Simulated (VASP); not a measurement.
A run of VASP 6.6.1 is set up as follows.

Contents of INCAR:

```
SYSTEM = Pb
PREC = Accurate ; ENCUT = 500
EDIFF = 1E-6 ; ISMEAR = 0
SIGMA = 0.1 ; LREAL = .FALSE.
LASPH = .TRUE. ; NELM = 120
ALGO = Normal ; ISIF = 2
LWAVE = .FALSE. ; LCHARG = .FALSE.
GGA = PE ; NBANDS = 13
GGA_COMPAT = .FALSE.
```

Contents of KPOINTS:

```
regular mesh
0
G
  6 6 6
  0 0 0
```

POSCAR

```
Pb
1.0
    0.0000000000      3.3491018438      3.3491018438
    3.3491018438      0.0000000000      3.3491018438
    3.3491018438      3.3491018438      0.0000000000
Pb
1
Direct
    0.0000000000      0.0000000000      0.0000000000
```

Potentials or basis: VASP PAW PBE potentials, release 64 (Pb_d).

The run is started by

```console
$ cat potpaw_PBE.64/Pb_d/POTCAR > POTCAR
$ mpirun -np 1 vasp_std > vasp.out
```

(1) Estimate the band gap on the k mesh.

(2) Predict the pressure.

Answers

(1) zero (bands 7 and 8 overlap by 2.67 eV).

(2) -4.7 GPa.

Caveat: the cell differs from its parent crystal (atoms taken out); the cell stands under tension; spin-orbit coupling is left out, which moves the levels of the heavy elements.

Run time: the PBE single point behind this took 7.8 s (wall time) on one MPI rank of Intel Xeon Platinum 8488C (Sapphire Rapids). The host was shared, so the time is rough.
